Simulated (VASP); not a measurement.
The system is Ba2TiO4.

```
CELL_PARAMETERS angstrom
0.00000 3.92174 3.92174
3.92174 0.00000 3.92174
3.92174 3.92174 0.00000
ATOMIC_POSITIONS crystal
Ba 0.50000 0.50000 0.50000
Ba 0.25000 0.25000 0.25000
Ti 0.75000 0.75000 0.75000
O 0.10180 0.10180 0.10180
O 0.10180 0.10180 0.69460
O 0.10180 0.69460 0.10180
O 0.69460 0.10180 0.10180
```

The cell was generated, and may not be a known phase.

```yaml
Program: VASP 6.6.1
Task: relaxation of cell and atoms
Functional: PBE
Potentials_or_basis: VASP PAW PBE potentials, release 64 (Ba_sv, Ti_sv, O)
Cutoff: 600 eV
k_mesh: 4 × 4 × 4
Occupations: gaussian, width 0.1 eV
Spin: collinear spin
Starting_moments: "[0.0, 0.0, 1.0, 0.0, 0.0, 0.0, 0.0] μB"
```

At the start: pressure 22.5 GPa; volume 17.23 Å³/atom.

Problem. Where does the relaxation end?

Solution. Over 7 steps the energy falls by 333.6 meV/atom and the volume is 22.16 Å³/atom (+28.6 %); space group F-43m (No. 216, to 0.1 Å) before and after; moment 0.00 μB per cell.

The path:
```
step  energy change (eV)  largest force (eV/Å)  pressure (GPa)  volume (Å³)
   1              0.0000                3.5764           22.46       120.63
   2             -1.9018                1.3442           -3.67       167.92
   3             -2.2921                0.3555            1.29       149.52
   4             -2.2932                0.4496            0.83       150.80
   5             -2.3267                0.2175            0.20       153.61
   6             -2.3344                0.0572           -0.22       155.84
   7             -2.3352                0.0036            0.04       155.09
```

Final structure:
```xyz
7
Lattice="0.0000 4.2644 4.2644 4.2644 0.0000 4.2644 4.2644 4.2644 0.0000" Properties=species:S:1:pos:R:3 pbc="T T T"
Ba    4.2644    4.2644    4.2644
Ba    2.1322    2.1322    2.1322
Ti    6.3966    6.3966    6.3966
O     0.8135    0.8135    0.8135
O     3.4509    3.4509    0.8135
O     3.4509    0.8135    3.4509
O     0.8135    3.4509    3.4509
```

Caveat: the volume moved by over 15 % at a fixed basis, so the end points are rough.

Run time: the PBE cell relaxation behind this (7 atoms in its input) needed 29 min of wall time on one MPI rank of virtual AMD Turin. Launch command: `mpirun -np 1 vasp_std > vasp.out`. The host was shared with other jobs.
